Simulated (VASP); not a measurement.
Here is a VASP 6.6.1 calculation.

INCAR

```
SYSTEM = Fe3PdC
  PREC = Accurate
  ENCUT = 600
  EDIFF = 1E-6
  ISMEAR = 0
  SIGMA = 0.1
  LREAL = .False.
  LASPH = .True.
  NELM = 120
  ALGO = Normal
  ISIF = 2
  LWAVE = .False.
  LCHARG = .False.
  GGA = PE
  NBANDS = 27
  GGA_COMPAT = .False.
```

KPOINTS

```
regular mesh
0
Gamma
  10 10 10
  0 0 0
```

File POSCAR:

```
Fe3PdC
1.0
    3.7642964515      0.0000000000      0.0000000000
    0.0000000000      3.7642964515      0.0000000000
    0.0000000000      0.0000000000      3.7642964515
Pd C Fe
1 1 3
Direct
    0.0000000000      0.0000000000      0.0000000000
    0.5000000000      0.5000000000      0.5000000000
    0.5000000000      0.5000000000      0.0000000000
    0.5000000000      0.0000000000      0.5000000000
    0.0000000000      0.5000000000      0.5000000000
```

Potentials or basis: VASP PAW PBE potentials, release 64 (Pd, C, Fe).

Command:

```sh
$ cat potpaw_PBE.64/Pd/POTCAR potpaw_PBE.64/C/POTCAR potpaw_PBE.64/Fe/POTCAR > POTCAR
$ mpirun -np 1 vasp_std > vasp.out
```

Question: Predict the pressure.

Answer: 0.6 GPa.

Question: Estimate the band gap on the k mesh.

Answer: Zero (bands 19 and 20 overlap by 0.77 eV).

Caveat: the run has no spin polarisation. Spin polarisation is off, so any magnetic state and its effect on volume and gap are missing.

The PBE single point behind this (5 atoms in its input) took 2.7 min of wall time on one MPI rank of Intel Xeon 8259CL. The host was shared with other jobs, which can slow a run.
